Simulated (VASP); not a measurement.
A run of VASP 6.6.1 is set up as follows.

Contents of INCAR:

```
SYSTEM = MoH3
ALGO = Normal
EDIFF = 1E-7
EDIFFG = -0.08
ENCUT = 500
GGA = PE
GGA_COMPAT = .FALSE.
IBRION = 2
ISIF = 3
ISMEAR = 0
LASPH = .TRUE.
LCHARG = .FALSE.
LREAL = .FALSE.
LWAVE = .FALSE.
NELM = 120
NELMIN = 4
NSW = 36
PREC = Accurate
SIGMA = 0.15
```

Contents of KPOINTS:

```
k-points
0
G
  5 5 3
  0 0 0
```

POSCAR

```
MoH3
1.0
    1.5449254700     -2.9177458700      0.0000000000
    1.5449254700      2.9177458700      0.0000000000
    0.0000000000      0.0000000000      4.4779149200
H Mo
3 1
Direct
    0.0000000000      0.0000000000      0.3951646800
    0.0000000000      0.0000000000      0.6048353200
    0.0000000000      0.0000000000      0.0000000000
    0.5000000000      0.5000000000      0.0000000000
```

Potentials or basis: VASP PAW PBE potentials, release 64 (H, Mo_sv).

Run with:

```bash
$ cat potpaw_PBE.64/H/POTCAR potpaw_PBE.64/Mo_sv/POTCAR > POTCAR
$ mpirun -np 1 vasp_std > vasp.out
```

Question: Estimate the space group after relaxing (to 0.1 Å).

Answer: Cmmm (No. 65).

Question: Estimate the relaxed volume.

Answer: 11.25 Å³/atom.

Stress tensor (GPa, compression positive):
```
 0.12  0.00  0.00
 0.00 -0.31  0.00
 0.00  0.00 -0.25
```

Caveat: the k points lie up to 0.47 Å⁻¹ apart in the final cell, too coarse for converged energies and pressures of a metal; a cell axis changed by over 15 % at a fixed basis, so the end point is rough; an odd number of electrons without spin polarisation forces a metal; a magnetic or distorted state may lie lower.

The PBE cell relaxation behind this (4 atoms in its input) took 3.2 min of wall time on one MPI rank of Intel Xeon 8481C. The host was shared with other jobs.
